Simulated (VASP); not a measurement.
Set up this calculation in VASP 6.6.1, as the native input.

| Item | Value |
| --- | --- |
| Task | single point |
| Functional | PBEsol |
| Dispersion | D3(BJ) |
| Potentials or basis | VASP PAW PBE potentials, release 64 (Pt, Se) |
| Cutoff | 500 eV |
| k mesh | 12 × 12 × 8 |
| Occupations | gaussian, width 0.15 eV |
| Spin | no spin polarisation |
| Dipole correction | no |
| Further INCAR settings | ALGO = Normal; EDIFF = 1e-06; NBANDS = 18 |

The structure of PtSe2 lies in POSCAR:

```
PtSe2
1.0
    3.7061859315      0.0000000000      0.0000000000
   -1.8530929658      3.2096511679      0.0000000000
    0.0000000000      0.0000000000      4.7116741748
Pt Se
1 2
Direct
    0.0000000000      0.0000000000      0.0000000000
    0.3333333333      0.6666666667      0.2721511594
    0.6666666667      0.3333333333      0.7278488406
```

This cell differs from its parent crystal: c/a of the conventional cell at fixed volume 1.2713.

These files were run (other wordings do the same):

INCAR

```
PREC     = Accurate       # precision mode
ENCUT    = 500            # plane-wave cutoff, eV
EDIFF    = 1E-6           # SCF threshold, eV
ISMEAR   = 0              # smearing method
SIGMA    = 0.15           # smearing width, eV
LREAL    = False          # projectors in reciprocal space
LASPH    = True           # aspherical terms in the spheres
NELM     = 120            # most SCF steps
ALGO     = Normal         # electronic algorithm
ISIF     = 2              # what is computed and relaxed
LWAVE    = False          # write WAVECAR
LCHARG   = False          # write CHGCAR
GGA      = PS             # functional
IVDW     = 12             # dispersion correction
NBANDS   = 18             # bands
GGA_COMPAT= False
```

KPOINTS

```
regular mesh
0
Gamma
  12 12 8
```

Potentials or basis: VASP PAW PBE potentials, release 64 (Pt, Se).

The run is started by

```bash
$ cat potpaw_PBE.64/Pt/POTCAR potpaw_PBE.64/Se/POTCAR > POTCAR
$ mpirun -np 1 vasp_std > vasp.out
```

It gave:

| Quantity | Value |
| --- | --- |
| Pressure | 1.0 GPa |
| Largest force | 0.012 eV/Å |
| Band gap on the k mesh | zero (bands 11 and 12 overlap by 0.99 eV) |
| Dispersion energy per atom | -0.464 eV |

Caveat: the PAW data sets were made with another functional, which shifts forces and pressure a little; spin-orbit coupling is left out, which moves the levels of the heavy elements.

Wall time 53 s on 1 thread of Intel(R) Xeon(R) Processor (Emerald Rapids), with other jobs on the host, peak memory 0.27 GiB.
